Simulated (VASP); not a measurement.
# Mg (I4/mmm) in VASP: single point with PBEsol

Aim: the single point of Mg with PBEsol.

Everything below comes from runs of VASP 6.6.1. Logs are shortened: lines on timing, memory, paths and dates and some standing lists are left out, and cuts for length are marked.

## Step 1: The cell of the first run

Symmetry: I4/mmm, No. 139, tetragonal system. Conventional cell: a = 3.022 Å, b = 3.022 Å, c = 2.844 Å, α = 90.00°, β = 90.00°, γ = 90.00°. Mg (site symmetry 4/mmm) has 14 Mg at 2.57 to 3.02 Å within 3.4 Å.

## Step 2: Single point, PBEsol

Input file INCAR:

```
PREC = Accurate
ENCUT = 600
EDIFF = 1E-6
ISMEAR = 0
SIGMA = 0.1
LREAL = False
LASPH = True
NELM = 120
ALGO = Normal
ISIF = 2
LWAVE = False
LCHARG = False
GGA = PS
NBANDS = 7
GGA_COMPAT = False
```

Input file KPOINTS:

```
regular mesh
0
Gamma
  8 8 8
```

Input file POSCAR:

```
Mg
1.0
   -1.5109919964      1.5109919964      1.4220273727
    1.5109919964     -1.5109919964      1.4220273727
    1.5109919964      1.5109919964     -1.4220273727
Mg
1
Direct
    0.0000000000      0.0000000000      0.0000000000
```

Potentials or basis: VASP PAW PBE potentials, release 64 (Mg).

On the command line:

```sh
$ cat potpaw_PBE.64/Mg/POTCAR > POTCAR
$ mpirun -np 1 vasp_std > vasp.out
```

OUTCAR:

```text
PREC = Accurate
   ENCUT = 600
   EDIFF = 1E-6
   ISMEAR = 0
   LREAL = False
   LASPH = True
   NELM = 120
   ISIF = 2
   GGA = PS

 ion  position               nearest neighbor table
   1  0.000  0.000  0.000-

  LATTYP: Found a body centered tetragonal cell.
 ALAT       =     3.0219839928
 C/A-ratio  =     0.9411217108

  Lattice vectors:

 A1 = (  -1.5109919964,   1.5109919964,   1.4220273727)
 A2 = (   1.5109919964,  -1.5109919964,   1.4220273727)
 A3 = (   1.5109919964,   1.5109919964,  -1.4220273727)

Analysis of symmetry for initial positions (statically):
=====================================================================
 Subroutine PRICEL returns:
 Original cell was already a primitive cell.

 Routine SETGRP: Setting up the symmetry group for a
 body centered tetragonal supercell.

 Subroutine GETGRP returns: Found 16 space group operations
 (whereof 16 operations were pure point group operations)
 out of a pool of 16 trial point group operations.

The static configuration has the point symmetry D_4h.

Analysis of symmetry for dynamics (positions and initial velocities):
=====================================================================
 Subroutine PRICEL returns:
 Original cell was already a primitive cell.

 Routine SETGRP: Setting up the symmetry group for a
 body centered tetragonal supercell.

 Subroutine GETGRP returns: Found 16 space group operations
 (whereof 16 operations were pure point group operations)
 out of a pool of 16 trial point group operations.

The dynamic configuration has the point symmetry D_4h.

 Subroutine INISYM returns: Found 16 space group operations
 (whereof 16 operations are pure point group operations),
 and found     1 'primitive' translations

----------------------------------------------------------------------------------------

                                     Primitive cell

  volume of cell :      12.9865

  direct lattice vectors                    reciprocal lattice vectors
    -1.510991996  1.510991996  1.422027373     0.000000000  0.330908437  0.351610672
     1.510991996 -1.510991996  1.422027373     0.330908437  0.000000000  0.351610672
     1.510991996  1.510991996 -1.422027373     0.330908437  0.330908437  0.000000000

  length of vectors
     2.566779203  2.566779203  2.566779203     0.482835850  0.482835850  0.467975200

  position of ions in fractional coordinates (direct lattice)
     0.000000000  0.000000000  0.000000000

  ion indices of the primitive-cell ions
[... 75 lines left out ...]
   LREAL  =      F    real-space projection
   EDIFFG = 0.1E-04   stopping-criterion for IOM
   NSW    =      0    number of steps for IOM
   IBRION =     -1    ionic relax: 0-MD 1-quasi-New 2-CG
   NFREE  =      0    steps in history (QN), initial steepest desc. (CG)
   ISIF   =      2    stress and relaxation
   ISYM   =      2    0-nonsym 1-usesym 2-fastsym
   POTIM  = 0.5000    time-step for ionic-motion
   TEBEG  =    0.0;   TEEND  =   0.0 temperature during run
   PSTRESS=    0.0 pullay stress
   NELECT =       2.0000    total number of electrons
   NUPDOWN=      -1.0000    fix difference up-down
   EMIN   =  10.00;   EMAX   =-10.00  energy-range for DOS
   EFERMI =   0.00;   METHOD = LEGACY
   ISMEAR =     0;   SIGMA  =   0.10  broadening in eV -4-tet -1-fermi 0-gaus
   EFERMI_NEDOS =   21; number of points for ismear=-14 and -15
   IALGO  =     38    algorithm
   IMIX   =      4    mixing-type and parameters
     AMIX     =   0.40;   BMIX     =  1.00
     AMIX_MAG =   1.60;   BMIX_MAG =  1.00
  volume/ion in A,a.u.               =      12.99        87.64
  Fermi-wavevector in a.u.,A,eV,Ry     =   0.877514  1.658261 10.476906  0.770031
  Thomas-Fermi vector in A             =   1.997473
   LORBIT       =      0    0 simple, 1 ext, 2 COOP (PROOUT), +10 PAW based schemes
   GGA     = PS    functional components
   LHFCALC =     F    Hartree Fock is set to
   AEXX    =    0.0000 exact exchange contribution
   IVDW    =     0    specifies the selected vdW correction
   LEPSILON=     F    determine dielectric tensor
   LRPA    =     F    only Hartree local field effects (RPA)
 non-spin polarized calculation
 Gauss-broadening in eV      SIGMA  =   0.10
  energy-cutoff  :      600.00
  volume of cell :       12.99
 maximum number of plane-waves:       450
 NGX is ok and might be reduce to    24

 number of electron       2.0000000 magnetization

 Free energy of the ion-electron system (eV)
  ---------------------------------------------------
  ext. energy  EPLUGINS =         0.00000000
  ---------------------------------------------------
  free energy    TOTEN  =        -0.57304407 eV

  energy without entropy =       -0.57011539  energy(sigma->0) =       -0.57157973

 E-fermi :   6.4576     XC(G=0): -10.5424

 val. band max:        6.1979194485   @ k =  -0.1250   0.5000   0.1250
 cond. band min:       6.4854348150   @ k =  -0.3750  -0.3750   0.1250
 fundamental gap:      0.2875153666
 Fermi energy:         6.4575965266

 k-point     1 :       0.0000    0.0000    0.0000
  band No.  band energies     occupation
      1      -3.3612      2.00000
      2      22.6074      0.00000
      3      24.4236      0.00000
      4      24.4236      0.00000
      5      25.5604      0.00000
      6      27.5674      0.00000
      7      27.6346      0.00000
[... 221 lines left out ...]
 k-point    24 :       0.3750    0.1250    0.1250
  band No.  band energies     occupation
      1       5.1116      2.00000
      2       6.4866      0.68216
      3      11.9817      0.00000
      4      16.5417      0.00000
      5      27.3027      0.00000
      6      28.9624      0.00000
      7      34.0305      0.00000

 [... further k-points ...]

------------------------ aborting loop because EDIFF is reached ----------------------------------------

  FORCE on cell =-STRESS in cart. coord.  units (eV):
  Direction    XX          YY          ZZ          XY          YZ          ZX
  --------------------------------------------------------------------------------------
  -------------------------------------------------------------------------------------
  Total        4.7506098      4.7506098      4.9912420      0.0000000      0.0000000      0.0000000
  in kB      586.0945310    586.0945310    615.7819259      0.0000000      0.0000000      0.0000000
  external PRESSURE =     595.9903293 kB  Pullay stress =       0.0000000 kB

 VOLUME and BASIS-vectors are now :
 -----------------------------------------------------------------------------
  energy-cutoff  :      600.00
  volume of cell :       12.99
      direct lattice vectors                 reciprocal lattice vectors
    -1.510991996  1.510991996  1.422027373     0.000000000  0.330908437  0.351610672
     1.510991996 -1.510991996  1.422027373     0.330908437  0.000000000  0.351610672
     1.510991996  1.510991996 -1.422027373     0.330908437  0.330908437  0.000000000

 POSITION                                       TOTAL-FORCE (eV/Angst)
 -----------------------------------------------------------------------------------
      0.00000      0.00000      0.00000        -0.000000      0.000000     -0.000000
 -----------------------------------------------------------------------------------
    total drift:                               -0.000000      0.000000      0.000000

  FREE ENERGIE OF THE ION-ELECTRON SYSTEM (eV)
  ---------------------------------------------------
  free  energy   TOTEN  =        -0.5730440749 eV

  energy  without entropy=       -0.5701153948  energy(sigma->0) =       -0.57157973
```

OSZICAR:

```text
N       E                     dE             d eps       ncg     rms          rms(c)
DAV:   1     0.473105089314E+00    0.47311E+00   -0.89049E+02   889   0.226E+02
DAV:   2    -0.610974141176E+00   -0.10841E+01   -0.98212E+00  1162   0.155E+01
DAV:   3    -0.613569481413E+00   -0.25953E-02   -0.25951E-02  1001   0.916E-01
DAV:   4    -0.613572861882E+00   -0.33805E-05   -0.33813E-05  1197   0.238E-02
DAV:   5    -0.613572864637E+00   -0.27557E-08   -0.17824E-08  1036   0.515E-04    0.761E-01
DAV:   6    -0.588869686196E+00    0.24703E-01   -0.26053E-04  1008   0.121E-01    0.483E-01
DAV:   7    -0.573183743071E+00    0.15686E-01   -0.75071E-04   931   0.205E-01    0.198E-02
DAV:   8    -0.573050690201E+00    0.13305E-03   -0.22150E-05  1071   0.310E-02    0.487E-03
DAV:   9    -0.573043936474E+00    0.67537E-05   -0.25654E-06   987   0.968E-03    0.635E-04
DAV:  10    -0.573044074877E+00   -0.13840E-06   -0.62196E-08   546   0.159E-03
   1 F= -.57304407E+00 E0= -.57157973E+00  d E =-.292868E-02
```

stdout:

```text
POSCAR found type information on POSCAR Mg
 POSCAR found :  1 types and       1 ions
 scaLAPACK will be used
 -----------------------------------------------------------------------------
|                                                                             |
|                                                                             |
|     You enforced a specific xc type in the INCAR file but a different       |
|     I HOPE YOU KNOW WHAT YOU ARE DOING!                                     |
|                                                                             |
 -----------------------------------------------------------------------------

 LDA part: xc-table for (Slater+PW92), standard interpolation
 POSCAR, INCAR and KPOINTS ok, starting setup
 FFT: planning ... GRIDC
 FFT: planning ... GRID_SOFT
 FFT: planning ... GRID
 WAVECAR not read
 entering main loop
```

It took 8.4 s on 1 thread of AMD EPYC 7R13 (Zen 3), shared host; peak memory 0.11 GiB.

Results:

- Free energy: -0.5730 eV
- Pressure: 59.6 GPa
- Band gap on the k mesh: zero (bands 1 and 2 overlap by 4.70 eV)

Stress tensor (GPa, compression positive):
```
58.61  0.00  0.00
 0.00 58.61  0.00
 0.00  0.00 61.58
```

Caveat: the k points lie up to 0.38 Å⁻¹ apart, too coarse for converged energies and pressures of a metal; the PAW data sets were made with another functional, which shifts forces and pressure a little.

The gap in the log of VASP goes by the Fermi energy; the results here count the filled bands.